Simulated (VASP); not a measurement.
A run of VASP 6.6.1:

INCAR

```
SYSTEM = Mo
PREC = Accurate
ENCUT = 520
EDIFF = 1E-6
ISMEAR = -1
SIGMA = 0.1
LREAL = .FALSE.
LASPH = .TRUE.
NELM = 60
ALGO = Normal
ISIF = 2
LWAVE = .FALSE.
LCHARG = .FALSE.
GGA = RE
NBANDS = 28
```

File KPOINTS:

```
Automatic mesh
0
G
  9 9 14
  0 0 0
```

File POSCAR:

```
Mo
1.0
    4.5557479700      0.0000000000      0.0000000000
   -2.2778739850      3.9453934753      0.0000000000
    0.0000000000      0.0000000000      2.5011630389
Mo
3
Direct
    0.0000000000      1.0000000000      0.0000000000
    0.3333333333      0.6666666667      0.5000000000
    0.6666666667      0.3333333333      0.5000000000
```

Potentials or basis: VASP PAW PBE potentials, release 64 (Mo_sv).

Command:

```bash
$ cat potpaw_PBE.64/Mo_sv/POTCAR > POTCAR
$ mpirun -np 1 vasp_std > vasp.out
```

Hardware: 1 thread of Intel(R) Xeon(R) Platinum 8259CL CPU @ 2.50GHz (Skylake/Cascade Lake) (shared host).

Task: Estimate the wall time of this run.

Result: Run time: 2.4 min on 1 thread of Intel(R) Xeon(R) Platinum 8259CL CPU @ 2.50GHz (Skylake/Cascade Lake), with other jobs on the host, peak memory 0.23 GiB. Counts: scf iterations 13, k points 96.
